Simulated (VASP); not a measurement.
# As4Se (Pm-3m) in VASP: single point with PBE

Aim: the single point of As4Se with PBE.

All numbers are computed with VASP 6.6.1; they aren't measurements. Logs are shortened: lines on timing, memory, paths and dates and some standing lists are left out, and cuts for length are marked.

**1. The cell of the first run**

Symmetry: Pm-3m, No. 221, cubic system. Conventional cell: a = 5.000 Å, b = 5.000 Å, c = 5.000 Å, α = 90.00°, β = 90.00°, γ = 90.00°. As (site symmetry 4/mmm) has 2 Se at 2.50 Å within 3.3 Å. As (site symmetry m-3m) has 12 As at 3.54 Å and 8 Se at 4.33 Å within 4.6 Å. Se (site symmetry m-3m) has 6 As at 2.50 Å within 3.3 Å.

The cell was generated, and may not be a known phase.

**2. Single point, PBE**

Input file INCAR:

```
SYSTEM = As4Se
PREC     = Accurate       ! precision mode
ENCUT    = 500            ! plane-wave cutoff, eV
EDIFF    = 1E-6           ! SCF threshold, eV
ISMEAR   = 0              ! smearing method
SIGMA    = 0.2            ! smearing width, eV
LREAL    = .False.        ! projectors in reciprocal space
LASPH    = .True.         ! aspherical terms in the spheres
NELM     = 120            ! most SCF steps
ALGO     = Normal         ! electronic algorithm
ISIF     = 2              ! what is computed and relaxed
LWAVE    = .False.        ! write WAVECAR
LCHARG   = .True.         ! write CHGCAR
GGA      = PE             ! functional
LELF     = .True.         ! ELF
LVHAR    = .True.       
NBANDS   = 21             ! bands
GGA_COMPAT= .False.
```

Input file KPOINTS:

```
regular mesh
0
Gamma
  4 4 4
  0 0 0
```

Input file POSCAR:

```
As4Se
1.0
    4.9998200631      0.0000000000      0.0000000000
    0.0000000000      4.9998200631      0.0000000000
    0.0000000000      0.0000000000      4.9998200631
As Se
4 1
Direct
    0.0000000000      0.5000000000      0.5000000000
    0.5000000000      0.5000000000      0.0000000000
    0.5000000000      0.0000000000      0.5000000000
    0.0000000000      0.0000000000      0.0000000000
    0.5000000000      0.5000000000      0.5000000000
```

Potentials or basis: VASP PAW PBE potentials, release 64 (As, Se).

Command:

```
$ cat potpaw_PBE.64/As/POTCAR potpaw_PBE.64/Se/POTCAR > POTCAR
$ mpirun -np 1 vasp_std > vasp.out
```

OUTCAR:

```text
SYSTEM = As4Se
   PREC = Accurate
   ENCUT = 500
   EDIFF = 1E-6
   ISMEAR = 0
   LREAL = .False.
   LASPH = .True.
   NELM = 120
   ISIF = 2
   GGA = PE

 ion  position               nearest neighbor table
   1  0.000  0.500  0.500-   5 2.50   5 2.50
   2  0.500  0.500  0.000-   5 2.50   5 2.50
   3  0.500  0.000  0.500-   5 2.50   5 2.50
   4  0.000  0.000  0.000-
   5  0.500  0.500  0.500-   1 2.50   2 2.50   3 2.50   2 2.50   3 2.50   1 2.50

  LATTYP: Found a simple cubic cell.
 ALAT       =     4.9998200631

  Lattice vectors:

 A1 = (   4.9998200631,   0.0000000000,   0.0000000000)
 A2 = (   0.0000000000,   4.9998200631,   0.0000000000)
 A3 = (   0.0000000000,   0.0000000000,   4.9998200631)

Analysis of symmetry for initial positions (statically):
=====================================================================
 Subroutine PRICEL returns:
 Original cell was already a primitive cell.

 Routine SETGRP: Setting up the symmetry group for a
 simple cubic supercell.

 Subroutine GETGRP returns: Found 48 space group operations
 (whereof 48 operations were pure point group operations)
 out of a pool of 48 trial point group operations.

The static configuration has the point symmetry O_h .

Analysis of symmetry for dynamics (positions and initial velocities):
=====================================================================
 Subroutine PRICEL returns:
 Original cell was already a primitive cell.

 Routine SETGRP: Setting up the symmetry group for a
 simple cubic supercell.

 Subroutine GETGRP returns: Found 48 space group operations
 (whereof 48 operations were pure point group operations)
 out of a pool of 48 trial point group operations.

The dynamic configuration has the point symmetry O_h .

 Subroutine INISYM returns: Found 48 space group operations
 (whereof 48 operations are pure point group operations),
 and found     1 'primitive' translations

----------------------------------------------------------------------------------------

                                     Primitive cell

  volume of cell :     124.9865

  direct lattice vectors                    reciprocal lattice vectors
     4.999820063  0.000000000  0.000000000     0.200007198  0.000000000  0.000000000
     0.000000000  4.999820063  0.000000000     0.000000000  0.200007198  0.000000000
     0.000000000  0.000000000  4.999820063     0.000000000  0.000000000  0.200007198

  length of vectors
     4.999820063  4.999820063  4.999820063     0.200007198  0.200007198  0.200007198

  position of ions in fractional coordinates (direct lattice)
     0.000000000  0.500000000  0.500000000
     0.500000000  0.500000000  0.000000000
     0.500000000  0.000000000  0.500000000
     0.000000000  0.000000000  0.000000000
     0.500000000  0.500000000  0.500000000

  ion indices of the primitive-cell ions
   primitive index   ion index
                 1           1
                 2           2
                 3           3
                 4           4
                 5           5

----------------------------------------------------------------------------------------

 KPOINTS: regular mesh

Automatic generation of k-mesh.
 Grid dimensions read from file:
 generate k-points for:    4    4    4

 Generating k-lattice:

  Cartesian coordinates                     Fractional coordinates (reciprocal lattice)
     0.050001799  0.000000000  0.000000000     0.250000000  0.000000000  0.000000000
     0.000000000  0.050001799  0.000000000     0.000000000  0.250000000  0.000000000
     0.000000000  0.000000000  0.050001799     0.000000000  0.000000000  0.250000000

  Length of vectors
     0.050001799  0.050001799  0.050001799

  Shift w.r.t. Gamma in fractional coordinates (k-lattice)
     0.000000000  0.000000000  0.000000000

 Subroutine IBZKPT returns following result:
 ===========================================

 Found     10 irreducible k-points:

 Following reciprocal coordinates:
            Coordinates               Weight
  0.000000  0.000000  0.000000      1.000000
  0.250000  0.000000  0.000000      6.000000
  0.500000  0.000000  0.000000      3.000000
  0.250000  0.250000  0.000000     12.000000
  0.500000  0.250000  0.000000     12.000000
  0.500000  0.500000  0.000000      3.000000
  0.250000  0.250000  0.250000      8.000000
  0.500000  0.250000  0.250000     12.000000
  0.500000  0.500000  0.250000      6.000000
  0.500000  0.500000  0.500000      1.000000
   k-points           NKPTS =     10   k-points in BZ     NKDIM =     10   number of bands    NBANDS=     21
   number of dos      NEDOS =    301   number of ions     NIONS =      5
   total plane-waves  NPLWV =  46656
   dimension x,y,z NGX =    36 NGY =   36 NGZ =   36
   dimension x,y,z NGXF=    72 NGYF=   72 NGZF=   72
   ions per type =               4   1
   NGX,Y,Z   is equivalent  to a cutoff of  11.97, 11.97, 11.97 a.u.
   NGXF,Y,Z  is equivalent  to a cutoff of  23.94, 23.94, 23.94 a.u.
 SYSTEM =  As4Se
   PREC   = accura    normal or accurate (medium, high low for compatibility)
   ISTART =      0    job   : 0-new  1-cont  2-samecut
   ICHARG =      2    charge: 1-file 2-atom 10-const
   ISPIN  =      1    spin polarized calculation?
   LNONCOLLINEAR =      F non collinear calculations
   LSORBIT =      F    spin-orbit coupling
   LASPH  =      T    aspherical Exc in radial PAW
   ENCUT  =  500.0 eV  36.75 Ry    6.06 a.u.   9.12  9.12  9.12*2*pi/ulx,y,z
   NELM   =    120;   NELMIN=  2; NELMDL= -5     # of ELM steps
   EDIFF  = 0.1E-05   stopping-criterion for ELM
   LREAL  =      F    real-space projection
   EDIFFG = 0.1E-04   stopping-criterion for IOM
   NSW    =      0    number of steps for IOM
   IBRION =     -1    ionic relax: 0-MD 1-quasi-New 2-CG
   NFREE  =      0    steps in history (QN), initial steepest desc. (CG)
   ISIF   =      2    stress and relaxation
   ISYM   =      2    0-nonsym 1-usesym 2-fastsym
   POTIM  = 0.5000    time-step for ionic-motion
   TEBEG  =    0.0;   TEEND  =   0.0 temperature during run
   PSTRESS=    0.0 pullay stress
   NELECT =      26.0000    total number of electrons
   NUPDOWN=      -1.0000    fix difference up-down
   EMIN   =  10.00;   EMAX   =-10.00  energy-range for DOS
   EFERMI =   0.00;   METHOD = LEGACY
   ISMEAR =     0;   SIGMA  =   0.20  broadening in eV -4-tet -1-fermi 0-gaus
   EFERMI_NEDOS =   21; number of points for ismear=-14 and -15
   IALGO  =     38    algorithm
   IMIX   =      4    mixing-type and parameters
     AMIX     =   0.40;   BMIX     =  1.00
     AMIX_MAG =   1.60;   BMIX_MAG =  1.00
  volume/ion in A,a.u.               =      25.00       168.69
  Fermi-wavevector in a.u.,A,eV,Ry     =   0.970015  1.833062 12.802105  0.940928
  Thomas-Fermi vector in A             =   2.100115
   LORBIT       =      0    0 simple, 1 ext, 2 COOP (PROOUT), +10 PAW based schemes
   GGA     = PE    functional components
   LHFCALC =     F    Hartree Fock is set to
   AEXX    =    0.0000 exact exchange contribution
   IVDW    =     0    specifies the selected vdW correction
   LEPSILON=     F    determine dielectric tensor
   LRPA    =     F    only Hartree local field effects (RPA)
 non-spin polarized calculation
 Gauss-broadening in eV      SIGMA  =   0.20
  energy-cutoff  :      500.00
  volume of cell :      124.99
 maximum number of plane-waves:      3196
   NGX = 19   NGY = 19   NGZ = 19

 number of electron      25.9999993 magnetization

 Free energy of the ion-electron system (eV)
  ---------------------------------------------------
  ext. energy  EPLUGINS =         0.00000000
  ---------------------------------------------------
  free energy    TOTEN  =       -17.00137382 eV

  energy without entropy =      -16.90853454  energy(sigma->0) =      -16.95495418

 E-fermi :   3.6304     XC(G=0):  -9.4332

 val. band max:        3.5482696661   @ k =   0.5000   0.0000   0.0000
 cond. band min:       3.6317395461   @ k =   0.0000   0.0000   0.0000
 fundamental gap:      0.0834698800
 Fermi energy:         3.6304186384

 k-point     1 :       0.0000    0.0000    0.0000
  band No.  band energies     occupation
      1     -12.2324      2.00000
      2      -6.7109      2.00000
      3      -6.1257      2.00000
      4      -6.1257      2.00000
      5      -3.9714      2.00000
      6      -3.1193      2.00000
[... 13 lines left out ...]
     20       8.0780      0.00000
     21       8.5654      0.00000

 k-point     2 :       0.2500    0.0000    0.0000
  band No.  band energies     occupation
      1     -12.0938      2.00000
      2      -7.2894      2.00000
      3      -6.3144      2.00000
      4      -6.1021      2.00000
      5      -4.6342      2.00000
      6      -3.0081      2.00000
[... 13 lines left out ...]
     20       9.4964      0.00000
     21       9.6665      0.00000

 k-point     3 :       0.5000    0.0000    0.0000
  band No.  band energies     occupation
      1     -11.9320      2.00000
      2      -7.9646      2.00000
      3      -6.0782      2.00000
      4      -6.0066      2.00000
      5      -5.1676      2.00000
      6      -2.8840      2.00000
[... 13 lines left out ...]
     20      10.8254      0.00000
     21      10.8343      0.00000

 k-point     4 :       0.2500    0.2500    0.0000
  band No.  band energies     occupation
      1     -11.9534      2.00000
      2      -7.1772      2.00000
      3      -7.0660      2.00000
      4      -6.1994      2.00000
      5      -5.1865      2.00000
      6      -2.9036      2.00000
[... 13 lines left out ...]
     20       9.3587      0.00000
     21       9.7660      0.00000

 k-point     5 :       0.5000    0.2500    0.0000
  band No.  band energies     occupation
      1     -11.7890      2.00000
      2      -7.8203      2.00000
      3      -6.9054      2.00000
      4      -6.1932      2.00000
      5      -5.5270      2.00000
      6      -2.7881      2.00000
[... 13 lines left out ...]
     20      10.2111      0.00000
     21      10.8881      0.00000

 k-point     6 :       0.5000    0.5000    0.0000
  band No.  band energies     occupation
      1     -11.6213      2.00000
      2      -7.6313      2.00000
      3      -7.6313      2.00000
      4      -6.4277      2.00000
      5      -5.5342      2.00000
      6      -2.6834      2.00000
[... 13 lines left out ...]
     20      10.9123      0.00000
     21      11.4047      0.00000

 k-point     7 :       0.2500    0.2500    0.2500
  band No.  band energies     occupation
      1     -11.8096      2.00000
      2      -7.0219      2.00000
      3      -7.0219      2.00000
      4      -6.9665      2.00000
      5      -5.8045      2.00000
      6      -0.9458      2.00000
[... 13 lines left out ...]
     20       8.2737      0.00000
     21       9.6040      0.00000

 k-point     8 :       0.5000    0.2500    0.2500
  band No.  band energies     occupation
      1     -11.6404      2.00000
      2      -7.7112      2.00000
      3      -6.9763      2.00000
      4      -6.6117      2.00000
      5      -6.2657      2.00000
      6      -0.8193      2.00000
[... 13 lines left out ...]
     20       8.1028      0.00000
     21      10.6832      0.00000

 k-point     9 :       0.5000    0.5000    0.2500
  band No.  band energies     occupation
      1     -11.4645      2.00000
      2      -7.5812      2.00000
      3      -7.5812      2.00000
      4      -6.7364      2.00000
      5      -6.3633      2.00000
      6      -0.5795      2.00000
[... 13 lines left out ...]
     20       7.8796      0.00000
     21      11.5126      0.00000

 k-point    10 :       0.5000    0.5000    0.5000
  band No.  band energies     occupation
      1     -11.2764      2.00000
      2      -7.5290      2.00000
      3      -7.5290      2.00000
      4      -7.5290      2.00000
      5      -6.2949      2.00000
      6      -0.4940      2.00000
[... 13 lines left out ...]
     20       5.4307      0.00000
     21      10.4709      0.00000

------------------------ aborting loop because EDIFF is reached ----------------------------------------

  FORCE on cell =-STRESS in cart. coord.  units (eV):
  Direction    XX          YY          ZZ          XY          YZ          ZX
  --------------------------------------------------------------------------------------
  -------------------------------------------------------------------------------------
  Total        0.5661459      0.5661459      0.5661459     -0.0000000      0.0000000     -0.0000000
  in kB        7.2573120      7.2573120      7.2573120     -0.0000000      0.0000000     -0.0000000
  external PRESSURE =       7.2573120 kB  Pullay stress =       0.0000000 kB

 VOLUME and BASIS-vectors are now :
 -----------------------------------------------------------------------------
  energy-cutoff  :      500.00
  volume of cell :      124.99
      direct lattice vectors                 reciprocal lattice vectors
     4.999820063  0.000000000  0.000000000     0.200007198  0.000000000  0.000000000
     0.000000000  4.999820063  0.000000000     0.000000000  0.200007198  0.000000000
     0.000000000  0.000000000  4.999820063     0.000000000  0.000000000  0.200007198

 POSITION                                       TOTAL-FORCE (eV/Angst)
 -----------------------------------------------------------------------------------
      0.00000      2.49991      2.49991         0.000000      0.000000      0.000000
      2.49991      2.49991      0.00000         0.000000      0.000000      0.000000
      2.49991      0.00000      2.49991         0.000000      0.000000      0.000000
      0.00000      0.00000      0.00000         0.000000      0.000000      0.000000
      2.49991      2.49991      2.49991         0.000000      0.000000      0.000000
 -----------------------------------------------------------------------------------
    total drift:                                0.000000      0.000000      0.000000

  FREE ENERGIE OF THE ION-ELECTRON SYSTEM (eV)
  ---------------------------------------------------
  free  energy   TOTEN  =       -17.0013738161 eV

  energy  without entropy=      -16.9085345432  energy(sigma->0) =      -16.95495418
```

Wall time 25 s (1 thread of Intel Xeon 8481C, shared host); peak memory 0.21 GiB.

What came out:

* Free energy: -17.0014 eV
* Pressure: 0.7 GPa
* Band gap on the k mesh: zero (bands 13 and 14 overlap by 1.25 eV)

The gap in the log of VASP goes by the Fermi energy; the results here count the filled bands.